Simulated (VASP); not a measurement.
# H3C19 in VASP: single point with PBE

Aim: the single point of H3C19 with PBE.

Everything below comes from runs of VASP 6.6.1. Logs are shortened: lines on timing, memory, paths and dates and some standing lists are left out, and cuts for length are marked.

## 1. The cell of the first run

The cell holds a slab with vacuum, 22 atoms: a = 7.398 Å, b = 7.398 Å, c = 11.000 Å, α = 90.00°, β = 90.00°, γ = 120.00°.

## 2. Single point, PBE, collinear spin

Contents of INCAR:

```
PREC     = Accurate       # precision mode
ENCUT    = 520            # plane-wave cutoff, eV
EDIFF    = 1E-6           # SCF threshold, eV
ISMEAR   = -1             # smearing method
SIGMA    = 0.05           # smearing width, eV
LREAL    = Auto         
LASPH    = True           # aspherical terms in the spheres
NELM     = 150            # most SCF steps
ALGO     = Normal         # electronic algorithm
ISIF     = 2              # what is computed and relaxed
LWAVE    = False          # write WAVECAR
LCHARG   = False          # write CHGCAR
ISPIN    = 2              # spin polarisation
MAGMOM   = 0 0 0 0 0 0 0 0 0 0 0 0 0 0 0 0 0 0 1 0 0 0 # initial moments
LORBIT   = 11             # projections on sites
GGA      = PE             # functional
NBANDS   = 60             # bands
```

Contents of KPOINTS:

```
Automatic mesh
0
Gamma
  2 2 1
```

Contents of POSCAR:

```
H3C19
1.0
    7.3980000000      0.0000000000      0.0000000000
   -3.6990000000      6.4068560000      0.0000000000
    0.0000000000      0.0000000000     11.0000000000
C H
19 3
Direct
   -0.0230438884     -0.0133067708      0.0760114786
    0.1990635137      0.0982742782      0.0704129076
   -0.0233846510      0.3208765547      0.0778785144
    0.1987018731      0.4319153524      0.0783802237
   -0.0230338505      0.6553815856      0.0760204893
    0.1990639497      0.7659255376      0.0703961837
    0.3098991390     -0.0124761638      0.0693457624
    0.5315051451      0.0983268322      0.0701165843
    0.3106678821      0.3204632504      0.0758978927
    0.5300829800      0.4278519185      0.0829946495
    0.3106777146      0.6553447398      0.0758579719
    0.5300773356      0.7673338539      0.0829370951
    0.6420808815     -0.0132861290      0.0756970649
    0.8655689858      0.0988197861      0.0783019395
    0.6420591849      0.3205069946      0.0757489679
    0.8655828940      0.4318965862      0.0783172633
    0.6430557216      0.6541058155      0.1196732088
    0.8695368923      0.7673518851      0.0833420191
    0.6424356305      0.6537860229      0.2640672294
    0.4812521542      0.5733649761      0.2974244520
    0.7224128802      0.5727260504      0.2978190591
    0.7228188319      0.8147671431      0.2979047430
```

Potentials or basis: VASP PAW PBE potentials, release 64 (C, H).

Command:

```
$ cat potpaw_PBE.64/C/POTCAR potpaw_PBE.64/H/POTCAR > POTCAR
$ mpirun -np 1 vasp_std > vasp.out
```

OUTCAR:

```text
PREC = Accurate
   ENCUT = 520
   EDIFF = 1E-6
   ISMEAR = -1
   LREAL = Auto
   LASPH = True
   NELM = 150
   ISIF = 2
   ISPIN = 2
   LORBIT = 11
   GGA = PE

 ion  position               nearest neighbor table
   1  0.977  0.987  0.076-  18 1.41   2 1.42  14 1.43
   2  0.199  0.098  0.070-   7 1.42   1 1.42   9 1.42
   3  0.977  0.321  0.078-  16 1.42  14 1.42   4 1.42
   4  0.199  0.432  0.078-   3 1.42   9 1.43  11 1.43
   5  0.977  0.655  0.076-  18 1.41   6 1.42  16 1.43
   6  0.199  0.766  0.070-   7 1.42   5 1.42  11 1.42
[... 8 lines left out ...]
  15  0.642  0.321  0.076-  10 1.41   8 1.42  16 1.43
  16  0.866  0.432  0.078-   3 1.42   5 1.43  15 1.43
  17  0.643  0.654  0.120-  12 1.50  10 1.50  18 1.51  19 1.59
  18  0.870  0.767  0.083-   1 1.41   5 1.41  17 1.51
  19  0.642  0.654  0.264-  20 1.10  22 1.10  21 1.10  17 1.59
  20  0.481  0.573  0.297-  19 1.10
  21  0.722  0.573  0.298-  19 1.10
  22  0.723  0.815  0.298-  19 1.10

  LATTYP: Found a hexagonal cell.
 ALAT       =     7.3980000000
 C/A-ratio  =     1.4868883482

  Lattice vectors:

 A1 = (   7.3980000000,   0.0000000000,   0.0000000000)
 A2 = (  -3.6990000000,   6.4068560000,   0.0000000000)
 A3 = (   0.0000000000,   0.0000000000,  11.0000000000)

Analysis of symmetry for initial positions (statically):
=====================================================================
 Subroutine PRICEL returns:
 Original cell was already a primitive cell.

 Routine SETGRP: Setting up the symmetry group for a
 hexagonal supercell.

 Subroutine GETGRP returns: Found  1 space group operations
 (whereof  1 operations were pure point group operations)
 out of a pool of 24 trial point group operations.

The static configuration has the point symmetry C_1 .

Analysis of symmetry for dynamics (positions and initial velocities):
=====================================================================
 Subroutine PRICEL returns:
 Original cell was already a primitive cell.

 Routine SETGRP: Setting up the symmetry group for a
 hexagonal supercell.

 Subroutine GETGRP returns: Found  1 space group operations
 (whereof  1 operations were pure point group operations)
 out of a pool of 24 trial point group operations.

The dynamic configuration has the point symmetry C_1 .

Analysis of structural, dynamic, and magnetic symmetry:
=====================================================================
 Subroutine PRICEL returns:
[... 168 lines left out ...]
 Free energy of the ion-electron system (eV)
  ---------------------------------------------------
  ext. energy  EPLUGINS =         0.00000000
  ---------------------------------------------------
  free energy    TOTEN  =      -184.26341196 eV

  energy without entropy =     -184.25311955  energy(sigma->0) =     -184.25826576

 E-fermi :  -1.1260     XC(G=0):  -4.3851

 val. band max:       -1.2527063926   @ k =   0.0000   0.0000   0.0000
 cond. band min:      -0.9946384075   @ k =   0.0000   0.0000   0.0000
 fundamental gap:      0.2580679852
 Fermi energy:        -1.1260156770

 spin component 1

 k-point     1 :       0.0000    0.0000    0.0000
  band No.  band energies     occupation
      1     -20.6995      1.00000
      2     -18.3423      1.00000
      3     -18.1252      1.00000
      4     -18.1245      1.00000
      5     -18.1073      1.00000
      6     -18.0369      1.00000
[... 205 lines left out ...]
     50       4.2683      0.00000
     51       4.3722      0.00000
 Fermi energy:        -1.1260156770

 spin component 2

 k-point     1 :       0.0000    0.0000    0.0000
  band No.  band energies     occupation
      1     -20.6298      1.00000
      2     -18.2399      1.00000
      3     -18.0731      1.00000
      4     -18.0726      1.00000
      5     -18.0348      1.00000
      6     -17.9777      1.00000
[... 205 lines left out ...]
     50       4.3573      0.00000
     51       4.4141      0.00000
 [bands above 51 left out]

------------------------ aborting loop because EDIFF is reached ----------------------------------------

  FORCE on cell =-STRESS in cart. coord.  units (eV):
  Direction    XX          YY          ZZ          XY          YZ          ZX
  --------------------------------------------------------------------------------------
  -------------------------------------------------------------------------------------
  Total        2.7054276      2.6753238     -0.1011057      0.0028903      0.0050924      0.0049794
  in kB        8.3137032      8.2211952     -0.3106951      0.0088819      0.0156487      0.0153017
  external PRESSURE =       5.4080678 kB  Pullay stress =       0.0000000 kB

 VOLUME and BASIS-vectors are now :
 -----------------------------------------------------------------------------
  energy-cutoff  :      520.00
  volume of cell :      521.38
      direct lattice vectors                 reciprocal lattice vectors
     7.398000000  0.000000000  0.000000000     0.135171668  0.078041398  0.000000000
    -3.699000000  6.406856000  0.000000000     0.000000000  0.156082796  0.000000000
     0.000000000  0.000000000 11.000000000     0.000000000  0.000000000  0.090909091

 POSITION                                       TOTAL-FORCE (eV/Angst)
 -----------------------------------------------------------------------------------
      3.57774      6.32160      0.83613        -0.013307      0.040235     -0.006449
      1.10916      0.62963      0.77454        -0.019687      0.018144     -0.004820
      6.03808      2.05581      0.85666        -0.000132      0.000450     -0.004972
     -0.12766      2.76722      0.86218        -0.003506     -0.007254     -0.005755
      4.80334      4.19894      0.83623         0.020518     -0.015490     -0.003117
     -1.36048      4.90717      0.77436         0.014084     -0.025830     -0.000132
[... 14 lines left out ...]
      3.22590      3.66937      3.27601         0.040936     -0.013446      0.010237
      2.33359      5.22010      3.27695         0.007476      0.044139      0.008106
 -----------------------------------------------------------------------------------
    total drift:                                0.033548      0.007546      0.008613

  FREE ENERGIE OF THE ION-ELECTRON SYSTEM (eV)
  ---------------------------------------------------
  free  energy   TOTEN  =      -184.2634119606 eV

  energy  without entropy=     -184.2531195514  energy(sigma->0) =     -184.25826576

 total charge

# of ion       s       p       d       tot
------------------------------------------
    1        0.863   1.792   0.000   2.655
    2        0.864   1.787   0.000   2.651
    3        0.862   1.786   0.000   2.648
    4        0.860   1.780   0.000   2.640
    5        0.863   1.792   0.000   2.654
    6        0.864   1.787   0.000   2.651
[... 14 lines left out ...]
   21        0.644   0.045   0.000   0.688
   22        0.644   0.045   0.000   0.688
--------------------------------------------------
tot         18.264  33.975   0.000  52.239

 magnetization (x)

# of ion       s       p       d       tot
------------------------------------------
    1       -0.005  -0.054   0.000  -0.059
    2        0.004   0.057   0.000   0.062
    3       -0.005  -0.036   0.000  -0.040
    4        0.007   0.112   0.000   0.120
    5       -0.005  -0.054   0.000  -0.059
    6        0.004   0.057   0.000   0.062
[... 14 lines left out ...]
   21        0.000   0.000   0.000   0.001
   22        0.000   0.000   0.000   0.001
--------------------------------------------------
tot          0.031   0.518   0.000   0.549
```

OSZICAR:

```text
N       E                     dE             d eps       ncg     rms          rms(c)
DAV:   1     0.568683726146E+03    0.56868E+03   -0.32376E+04   968   0.106E+03
DAV:   2    -0.112509204542E+03   -0.68119E+03   -0.64724E+03  1388   0.257E+02
[... 17 lines left out ...]
DAV:  20    -0.184263366473E+03   -0.73739E-04   -0.91029E-06   920   0.919E-03    0.162E-03
DAV:  21    -0.184263389748E+03   -0.23275E-04   -0.21435E-06   936   0.513E-03    0.915E-04
DAV:  22    -0.184263401973E+03   -0.12225E-04   -0.12039E-06   864   0.398E-03    0.684E-04
DAV:  23    -0.184263408666E+03   -0.66937E-05   -0.90711E-07   848   0.328E-03    0.499E-04
DAV:  24    -0.184263410971E+03   -0.23050E-05   -0.21665E-07   760   0.198E-03    0.314E-04
DAV:  25    -0.184263411961E+03   -0.98921E-06   -0.10201E-07   720   0.112E-03
   1 F= -.18426341E+03 E0= -.18425827E+03  d E =-.102924E-01  mag=     1.0220
```

stdout:

```text
POSCAR found type information on POSCAR C H
 POSCAR found :  2 types and      22 ions
 scaLAPACK will be used
 LDA part: xc-table for (Slater+PW92), standard interpolation
 POSCAR, INCAR and KPOINTS ok, starting setup
 FFT: planning ... GRIDC
 FFT: planning ... GRID_SOFT
 FFT: planning ... GRID
 WAVECAR not read
 entering main loop
```

It took 5.6 min on 1 thread of Intel Xeon 6975P-C (Granite Rapids), shared host; peak memory 0.78 GiB.

Results:

- Free energy: -184.2634 eV
- Largest force: 0.067 eV/Å
- Band gap on the k mesh: 0.26 eV
- Net moment: 1.02 μB per cell
- Site moments: C -0.06, +0.06, -0.04, +0.12, -0.03, +0.13, -0.01, +0.05 (each value once); H +0.00 μB
- Valence electrons inside the program's atomic spheres: C 2.65, 2.64, 2.66, 2.63, 2.57, 2.60 (each value once); H 0.69

Forces on the atoms (eV/Å):
```
C   -0.013  0.040 -0.006
C   -0.020  0.018 -0.005
C    0.000  0.000 -0.005
C   -0.004 -0.007 -0.006
C    0.021 -0.015 -0.003
C    0.014 -0.026  0.000
C   -0.003  0.002 -0.013
C    0.026  0.014  0.008
C   -0.014 -0.029 -0.009
C   -0.011  0.064  0.018
C   -0.037 -0.003 -0.009
C    0.046 -0.024  0.020
C   -0.002  0.044 -0.003
C    0.004 -0.029 -0.005
C    0.047 -0.033  0.001
C   -0.027  0.005  0.001
C    0.021  0.016 -0.022
C   -0.044 -0.036  0.006
C    0.004  0.000 -0.001
H   -0.057 -0.033  0.013
H    0.041 -0.013  0.010
H    0.007  0.044  0.008
```

Levels at points of the mesh, in eV from the valence-band top:
Spin up:
```
           k point  band 36  band 37  band 38  band 39  band 40  band 41  band 42  band 43  band 44  band 45
(0.00, 0.00, 0.00)    -2.85    -2.85    -1.98    -0.10    -0.10     0.26     2.25     3.01     4.30     4.83
(0.50, 0.00, 0.00)    -2.59    -2.52    -2.47    -2.32    -0.22     1.97     2.52     2.54     2.65     3.91
(0.00, 0.50, 0.00)    -2.59    -2.52    -2.47    -2.32    -0.22     1.98     2.52     2.54     2.65     3.91
(0.50, 0.50, 0.00)    -2.59    -2.52    -2.47    -2.32    -0.22     1.98     2.52     2.54     2.65     3.91
```
Spin down:
```
           k point  band 37  band 38  band 39  band 40  band 41  band 42
(0.00, 0.00, 0.00)    -2.82    -1.81     0.00     0.43     0.43     2.43
(0.50, 0.00, 0.00)    -2.37    -2.37    -2.19     0.37     2.08     2.67
(0.00, 0.50, 0.00)    -2.37    -2.37    -2.19     0.37     2.09     2.67
(0.50, 0.50, 0.00)    -2.38    -2.37    -2.18     0.37     2.09     2.67
```

Caveat: the k points lie up to 0.49 Å⁻¹ apart; a moment this small can come from the mesh or the smearing; there is no dipole correction, which matters where the two faces differ.
